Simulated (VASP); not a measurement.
# ZnO (zincite) (P6_3mc) in VASP: further runs

Runs on ZnO (zincite). Level: PBEsol. Tasks: elastic constants, dielectric tensor.

Everything below comes from runs of VASP 6.6.1. Logs are shortened: lines on timing, memory, paths and dates and some standing lists are left out, and cuts for length are marked.

## Step 1: The cell of the first run

It takes space group P6_3mc (No. 186, hexagonal). Conventional cell: a = 3.249 Å, b = 3.249 Å, c = 5.206 Å, α = 90.00°, β = 90.00°, γ = 120.00°. Zn (site symmetry 3m) has 4 O at 1.97 to 1.98 Å within 2.6 Å. Within 2.6 Å of O (site symmetry 3m) lie 4 Zn at 1.97 to 1.98 Å.

## Step 2: Elastic constants, PBEsol

Contents of INCAR:

```
SYSTEM = ZnO
PREC = Accurate
ENCUT = 600
EDIFF = 1E-8
ISMEAR = 0
SIGMA = 0.01
LREAL = .False.
LASPH = .True.
NELM = 60
ALGO = Normal
ISIF = 3
LWAVE = .False.
LCHARG = .False.
GGA = PS
IBRION = 6
NFREE = 2
POTIM = 0.015
NSW = 1
```

Contents of KPOINTS:

```
regular mesh
0
Gamma
  8 8 5
  0 0 0
```

Contents of POSCAR:

```
ZnO
1.0
    3.2493080000      0.0000000000      0.0000000000
   -1.6246540000      2.8139832727      0.0000000000
    0.0000000000      0.0000000000      5.2057090000
Zn O
2 2
Direct
    0.6666666667      0.3333333333      0.0000000000
    0.3333333333      0.6666666667      0.5000000000
    0.3333333333      0.6666666667      0.8790100000
    0.6666666667      0.3333333333      0.3790100000
```

Potentials or basis: VASP PAW PBE potentials, release 64 (Zn, O).

Command:

```console
cat potpaw_PBE.64/Zn/POTCAR potpaw_PBE.64/O/POTCAR > POTCAR
mpirun -np 1 vasp_std > vasp.out
```

OUTCAR:

```text
SYSTEM = ZnO
   PREC = Accurate
   ENCUT = 600
   EDIFF = 1E-8
   ISMEAR = 0
   LREAL = .False.
   LASPH = .True.
   NELM = 60
   ISIF = 3
   GGA = PS
   IBRION = 6
   NFREE = 2
   POTIM = 0.015
   NSW = 1

 ion  position               nearest neighbor table
   1  0.667  0.333  0.000-   4 1.97   3 1.98   3 1.98   3 1.98
   2  0.333  0.667  0.500-   3 1.97   4 1.98   4 1.98   4 1.98
   3  0.333  0.667  0.879-   2 1.97   1 1.98   1 1.98   1 1.98
   4  0.667  0.333  0.379-   1 1.97   2 1.98   2 1.98   2 1.98

  LATTYP: Found a hexagonal cell.
 ALAT       =     3.2493080000
 C/A-ratio  =     1.6020977390

  Lattice vectors:

 A1 = (   3.2493080000,   0.0000000000,   0.0000000000)
 A2 = (  -1.6246540000,   2.8139832727,   0.0000000000)
 A3 = (   0.0000000000,   0.0000000000,   5.2057090000)

Analysis of symmetry for initial positions (statically):
=====================================================================
 Subroutine PRICEL returns:
 Original cell was already a primitive cell.

 Routine SETGRP: Setting up the symmetry group for a
 hexagonal supercell.

 Subroutine GETGRP returns: Found 12 space group operations
 (whereof  6 operations were pure point group operations)
 out of a pool of 24 trial point group operations.

The static configuration has the point symmetry C_3v.
 The point group associated with its full space group is C_6v.

Analysis of symmetry for dynamics (positions and initial velocities):
=====================================================================
 Subroutine PRICEL returns:
 Original cell was already a primitive cell.

 Routine SETGRP: Setting up the symmetry group for a
 hexagonal supercell.

 Subroutine GETGRP returns: Found 12 space group operations
 (whereof  6 operations were pure point group operations)
 out of a pool of 24 trial point group operations.

The dynamic configuration has the point symmetry C_3v.
 The point group associated with its full space group is C_6v.

 Subroutine INISYM returns: Found 12 space group operations
 (whereof  6 operations are pure point group operations),
 and found     1 'primitive' translations

----------------------------------------------------------------------------------------

                                     Primitive cell

  volume of cell :      47.5984

  direct lattice vectors                    reciprocal lattice vectors
     3.249308000  0.000000000  0.000000000     0.307757836  0.177684070  0.000000000
    -1.624654000  2.813983273  0.000000000     0.000000000  0.355368139  0.000000000
     0.000000000  0.000000000  5.205709000     0.000000000  0.000000000  0.192096792

  length of vectors
     3.249308000  3.249308000  5.205709000     0.355368139  0.355368139  0.192096792

  position of ions in fractional coordinates (direct lattice)
     0.666666667  0.333333333  0.000000000
     0.333333333  0.666666667  0.500000000
     0.333333333  0.666666667  0.879010000
     0.666666667  0.333333333  0.379010000

  ion indices of the primitive-cell ions
   primitive index   ion index
                 1           1
                 2           2
                 3           3
                 4           4

----------------------------------------------------------------------------------------
[... 112 lines left out ...]
 number of electron      36.0000008 magnetization

 Free energy of the ion-electron system (eV)
  ---------------------------------------------------
  ext. energy  EPLUGINS =         0.00000000
  ---------------------------------------------------
  free energy    TOTEN  =       -19.41364941 eV

  energy without entropy =      -19.41364941  energy(sigma->0) =      -19.41364941

------------------------ aborting loop because EDIFF is reached ----------------------------------------

  FORCE on cell =-STRESS in cart. coord.  units (eV):
  Direction    XX          YY          ZZ          XY          YZ          ZX
  --------------------------------------------------------------------------------------
  -------------------------------------------------------------------------------------
  Total       -0.3665003     -0.3665003      0.1428654      0.0000000      0.0000000     -0.0000000
  in kB      -12.3365189    -12.3365189      4.8088957      0.0000000      0.0000000     -0.0000000
  external PRESSURE =      -6.6213807 kB  Pullay stress =       0.0000000 kB
[... 95 lines left out ...]
  FREE ENERGIE OF THE ION-ELECTRON SYSTEM (eV)
  ---------------------------------------------------
  free  energy   TOTEN  =       -19.4099977184 eV

  energy  without entropy=      -19.4099977184  energy(sigma->0) =      -19.40999772

[... ionic steps 4 to 18 ...]

--------------------------------------- Ionic step       19  -------------------------------------------

 number of electron      36.0000009 magnetization

------------------------ aborting loop because EDIFF is reached ----------------------------------------
[... 71 lines left out ...]
--------------------------------------- Ionic step       21  -------------------------------------------

 number of electron      36.0000010 magnetization

 Free energy of the ion-electron system (eV)
  ---------------------------------------------------
  ext. energy  EPLUGINS =         0.00000000
  ---------------------------------------------------
  free energy    TOTEN  =       -19.41132768 eV

  energy without entropy =      -19.41132768  energy(sigma->0) =      -19.41132768

 E-fermi :   1.1234     XC(G=0): -11.1853

 val. band max:        1.0426552481   @ k =   0.0000   0.0000   0.0000
 cond. band min:       1.7294662487   @ k =   0.0000   0.0000   0.0000
 fundamental gap:      0.6868110006
 Fermi energy:         1.1233851738

 k-point     1 :       0.0000    0.0000    0.0000
  band No.  band energies     occupation
      1     -16.9942      2.00000
      2     -16.2411      2.00000
      3      -4.6783      2.00000
      4      -4.6539      2.00000
      5      -4.6539      2.00000
      6      -4.6290      2.00000
[... 589 lines left out ...]
     21       9.5295      0.00000
     22       9.6878      0.00000

 [... further k-points ...]
[... 5 lines left out ...]
  --------------------------------------------------------------------------------------
  -------------------------------------------------------------------------------------
  Total       -0.4309946     -0.4309946      0.2913017     -0.0000000      0.0000000      0.0000000
  in kB      -14.5074182    -14.5074182      9.8053093     -0.0000000      0.0000000      0.0000000
  external PRESSURE =      -6.4031757 kB  Pullay stress =       0.0000000 kB
[... 19 lines left out ...]
  FREE ENERGIE OF THE ION-ELECTRON SYSTEM (eV)
  ---------------------------------------------------
  free  energy   TOTEN  =       -19.4113276844 eV

  energy  without entropy=      -19.4113276844  energy(sigma->0) =      -19.41132768

 INTERNAL STRAIN TENSORS FROM STRAINED CELLS
 ============================================

 INTERNAL STRAIN TENSOR FOR ION    1 for displacements in x,y,z  (eV/Angst):
          X           Y           Z          XY          YZ          ZX
  --------------------------------------------------------------------------------
  x     0.00000    -0.00000    -0.00000     6.75978    -0.00000    -4.32726
  y     6.78579    -6.80021    -0.00000    -0.00004    -4.25872     0.00004
  z    -4.26222    -4.26689     9.62270    -0.00081     0.00187    -0.00001

 INTERNAL STRAIN TENSORS FROM DISPLACED ATOMS
 ============================================

 INTERNAL STRAIN TENSOR FOR ION    1 for displacements in x,y,z  (eV/Angst):
          X           Y           Z          XY          YZ          ZX
  --------------------------------------------------------------------------------
  x    -0.00000     0.00000    -0.00000     6.76051     0.00000    -4.32581
  y     6.76051    -6.76051     0.00000     0.00000    -4.32581    -0.00000
  z    -4.21190    -4.21190     9.54767     0.00000     0.00000     0.00000

 INTERNAL STRAIN TENSOR FOR ION    4 for displacements in x,y,z  (eV/Angst):
          X           Y           Z          XY          YZ          ZX
  --------------------------------------------------------------------------------
  x     0.00000     0.00000     0.00000     7.75422    -0.00000     4.32740
  y     7.75422    -7.75422     0.00000     0.00000     4.32741    -0.00000
  z     4.28672     4.28672    -9.45546     0.00000     0.00000     0.00000

 Eigenvectors and eigenvalues of the dynamical matrix
 ----------------------------------------------------

   1 f  =   16.080908 THz   101.039323 2PiTHz  536.401345 cm-1    66.505261 meV
             X         Y         Z           dx          dy          dz
      1.624654  0.937994  0.000000    -0.000000    0.000000   -0.100681
     -0.000000  1.875989  2.602854     0.000000   -0.000000    0.100681
     -0.000000  1.875989  4.575870     0.000000   -0.000000   -0.699902
      1.624654  0.937994  1.973016    -0.000000    0.000000    0.699902
[... 71 lines left out ...]
  12 f/i=    0.013375 THz     0.084036 2PiTHz    0.446133 cm-1     0.055313 meV
             X         Y         Z           dx          dy          dz
      1.624654  0.937994  0.000000     0.000000    0.000000    0.633435
     -0.000000  1.875989  2.602854     0.000000    0.000000    0.633435
     -0.000000  1.875989  4.575870     0.000000    0.000000    0.314261
      1.624654  0.937994  1.973016     0.000000    0.000000    0.314261

--------------------------------------------------------------------------------------------------------

 ELASTIC MODULI CONTR FROM IONIC RELAXATION (kBar)
 Direction    XX          YY          ZZ          XY          YZ          ZX
 --------------------------------------------------------------------------------
 XX        -651.9979    295.6665    398.3911      0.0000      0.0000      0.0000
 YY         295.6665   -651.9979    398.3911     -0.0000      0.0000      0.0000
 ZZ         398.3911    398.3911   -890.8308     -0.0000     -0.0000     -0.0000
 XY           0.0000     -0.0000     -0.0000   -473.8322     -0.0000      0.0000
 YZ           0.0000     -0.0000     -0.0000     -0.0000   -181.5373      0.0000
 ZX           0.0000      0.0000     -0.0000     -0.0000      0.0000   -181.5371
 --------------------------------------------------------------------------------

 TOTAL ELASTIC MODULI (kBar)
 Direction    XX          YY          ZZ          XY          YZ          ZX
 --------------------------------------------------------------------------------
 XX        1999.3313   1209.5788   1067.5391      0.0000      0.0000      0.0000
 YY        1209.5788   1999.3313   1067.5391     -0.0000      0.0000      0.0000
 ZZ        1067.5391   1067.5391   2122.8233     -0.0000     -0.0000     -0.0000
 XY           0.0000     -0.0000     -0.0000    394.8762     -0.0000      0.0000
 YZ           0.0000     -0.0000     -0.0000     -0.0000    356.3663      0.0000
 ZX           0.0000      0.0000     -0.0000     -0.0000      0.0000    356.3663
 --------------------------------------------------------------------------------
```

It took 15 min on 1 thread of Intel Xeon 6975P-C (Granite Rapids), shared host; peak memory 0.4 GiB.

What came out:

```
Voigt bulk modulus                                      : 142 GPa
Highest phonon frequency at Γ, LO-TO splitting left out : 536 cm⁻¹
```

Phonon frequencies in cm⁻¹ (negative: imaginary):
| q point | frequencies |
| --- | --- |
| (0.000, 0.000, 0.000) | 0 0 0 87 87 253 380 383 383 416 416 536 |

Elastic tensor in Voigt notation (GPa, in the Cartesian axes of the cell as first typed):
```
199 120 106   0   0   0
120 199 106   0   0   0
106 106 213   0   0   0
  0   0   0  36   0   0
  0   0   0   0  36   0
  0   0   0   0   0  39
```

Clamped-ion elastic tensor (GPa):
```
264  90  67   0   0   0
 90 264  67   0   0   0
 67  67 302   0   0   0
  0   0   0  54   0   0
  0   0   0   0  54   0
  0   0   0   0   0  87
```

On the elastic constants: the pressures along x, y and z are −1.2, −1.2 and 0.48 GPa, from OUTCAR's first "in kB" line. With IBRION = 6, VASP's tables follow a convention in which the nine constants of the upper-left block (C11, C12, …, C33) lack the cell's pressure, while stability, moduli and sound speeds follow from the slopes of stress against strain, which include it. So each of those nine had the mean of the pressures along its two axes added, and the others, such as C44, are unchanged. For a stress that isn't hydrostatic this is approximate, and the constants may still be off by about 1.7 GPa. That makes C11 199 GPa in place of 200. The table in the OUTCAR excerpt is as VASP printed it.

Caveat: the PAW data sets were made with another functional, which shifts forces and pressure a little.

## Step 3: Dielectric tensor, PBEsol

Contents of INCAR:

```
SYSTEM = ZnO
ALGO = Normal ; EDIFF = 1E-8
ENCUT = 520 ; GGA = PS
ISIF = 2 ; ISMEAR = 0
LASPH = .True. ; LCHARG = .False.
LEPSILON = .True. ; LREAL = .False.
LWAVE = .False. ; NELM = 60
PREC = Accurate ; SIGMA = 0.01
```

Contents of KPOINTS:

```
k-points
0
Gamma
  9 9 5
  0 0 0
```

POSCAR is that of step 2.

Potentials or basis: VASP PAW PBE potentials, release 64 (Zn, O).

Command:

```console
cat potpaw_PBE.64/Zn/POTCAR potpaw_PBE.64/O/POTCAR > POTCAR
mpirun -np 1 vasp_std > vasp.out
```

OUTCAR:

```text
SYSTEM = ZnO
   EDIFF = 1E-8
   ENCUT = 520
   GGA = PS
   ISIF = 2
   ISMEAR = 0
   LASPH = .True.
   LEPSILON = .True.
   LREAL = .False.
   NELM = 60
   PREC = Accurate

 ion  position               nearest neighbor table
   1  0.667  0.333  0.000-   4 1.97   3 1.98   3 1.98   3 1.98
   2  0.333  0.667  0.500-   3 1.97   4 1.98   4 1.98   4 1.98
   3  0.333  0.667  0.879-   2 1.97   1 1.98   1 1.98   1 1.98
   4  0.667  0.333  0.379-   1 1.97   2 1.98   2 1.98   2 1.98

  LATTYP: Found a hexagonal cell.
 ALAT       =     3.2493080000
 C/A-ratio  =     1.6020977390

  Lattice vectors:

 A1 = (   3.2493080000,   0.0000000000,   0.0000000000)
 A2 = (  -1.6246540000,   2.8139832727,   0.0000000000)
 A3 = (   0.0000000000,   0.0000000000,   5.2057090000)

Analysis of symmetry for initial positions (statically):
=====================================================================
 Subroutine PRICEL returns:
 Original cell was already a primitive cell.

 Routine SETGRP: Setting up the symmetry group for a
 hexagonal supercell.

 Subroutine GETGRP returns: Found 12 space group operations
[... 831 lines left out ...]
  free energy    TOTEN  =        -0.74221502 eV

  energy without entropy =       -0.74221502

------------------------ aborting loop because EDIFF is reached ----------------------------------------

 PIEZOELECTRIC TENSOR FIELD DIRECTION 3  (e Angst)
 -----------------------------------------------------------------------------
     1.14499  0.00000  0.00000           (  0.04420  0.00000  0.00000)
     0.00000  1.14499 -0.00000           (  0.00000  0.04420  0.00000)
     0.00000  0.00000 -2.32742           (  0.00000  0.00000 -0.11888)

 PIEZOELECTRIC TENSOR FIELD DIRECTION 3  (C/m^2)
 -----------------------------------------------------------------------------
     0.38541  0.00000  0.00000
     0.00000  0.38541 -0.00000
     0.00000  0.00000 -0.78342

 MACROSCOPIC STATIC DIELECTRIC TENSOR (including local field effects in DFT)
 ------------------------------------------------------
           6.712240     0.000000    -0.000000
           0.000000     6.712240    -0.000000
           0.000000     0.000000     6.416413
 ------------------------------------------------------

 PIEZOELECTRIC TENSOR (including local field effects)  for field in x, y, z        (e  Angst)
          XX          YY          ZZ          XY          YZ          ZX
  --------------------------------------------------------------------------------
  x    -0.00000     0.00000     0.00000     0.00000     0.00000     1.22347
  y    -0.00000     0.00000    -0.00000     0.00000     1.22347     0.00000
  z     1.14499     1.14499    -2.32742     0.00000     0.00000     0.00000

 PIEZOELECTRIC TENSOR (including local field effects)  for field in x, y, z        (C/m^2)
          XX          YY          ZZ          XY          YZ          ZX
  --------------------------------------------------------------------------------
  x    -0.00000     0.00000     0.00000     0.00000     0.00000     0.41182
  y    -0.00000     0.00000    -0.00000     0.00000     0.41182     0.00000
  z     0.38541     0.38541    -0.78342     0.00000     0.00000     0.00000

 BORN EFFECTIVE CHARGES (including local field effects) (in |e|, cummulative output)
 ---------------------------------------------------------------------------------
 ion    1
    1     2.15114     0.00000     0.00000
    2     0.00000     2.15114     0.00000
    3     0.00000    -0.00000     2.19331
 ion    2
    1     2.15114     0.00000     0.00000
    2     0.00000     2.15114     0.00000
    3     0.00000     0.00000     2.19331
 ion    3
    1    -2.15114     0.00000     0.00000
    2     0.00000    -2.15114     0.00000
    3     0.00000     0.00000    -2.19331
 ion    4
    1    -2.15114     0.00000     0.00000
    2     0.00000    -2.15114     0.00000
    3     0.00000     0.00000    -2.19331
```

OSZICAR:

```text
N       E                     dE             d eps       ncg     rms          rms(c)
DAV:   1     0.279302375280E+03    0.27930E+03   -0.18750E+04  1600   0.238E+03
DAV:   2     0.657117582202E+01   -0.27273E+03   -0.26242E+03  1728   0.434E+02
DAV:   3    -0.216774616222E+02   -0.28249E+02   -0.28065E+02  1806   0.150E+02
[... 14 lines left out ...]
RMM:   3    -0.721894418236E+00    0.76833E-03   -0.75633E-03  2586   0.526E-01    0.665E-01
RMM:   4    -0.739579555863E+00   -0.17685E-01   -0.57970E-03  2590   0.596E-01    0.457E-02
RMM:   5    -0.740996925134E+00   -0.14174E-02   -0.20413E-04  2387   0.108E-01    0.231E-02
RMM:   6    -0.742044948511E+00   -0.10480E-02   -0.31262E-05  2644   0.414E-02    0.752E-03
RMM:   7    -0.742132476580E+00   -0.87528E-04   -0.15916E-06  2611   0.802E-03    0.186E-03
RMM:   8    -0.742215022573E+00   -0.82546E-04   -0.18182E-07  2699   0.308E-03    0.357E-04
RMM:   9    -0.742215021676E+00    0.89707E-09   -0.86545E-09  2635   0.670E-04    0.169E-04
```

Wall time 2.7 min (1 thread of Intel Xeon 6975P-C (Granite Rapids), shared host); peak memory 0.39 GiB.

What came out:

```yaml
Band_gap_on_the_k_mesh: 0.69 eV, direct
Electronic_dielectric_tensor_diagonal: 6.71, 6.71, 6.42
Born_charges_mean_of_the_diagonal: Zn +2.17; O -2.17 e
```

Electronic dielectric tensor:
```
6.71 0.00 0.00
0.00 6.71 0.00
0.00 0.00 6.42
```

Born effective charge tensors (e):
atom 1, Zn
```
2.15 0.00 0.00
0.00 2.15 0.00
0.00 0.00 2.19
```
atom 2, Zn
```
2.15 0.00 0.00
0.00 2.15 0.00
0.00 0.00 2.19
```
atom 3, O
```
-2.15  0.00  0.00
 0.00 -2.15  0.00
 0.00  0.00 -2.19
```
atom 4, O
```
-2.15  0.00  0.00
 0.00 -2.15  0.00
 0.00  0.00 -2.19
```

Caveat: the gap is small at this level, which inflates the dielectric constant; the PAW data sets were made with another functional, which shifts forces and pressure a little. As with any semilocal functional, this PBEsol gap is likely too small.
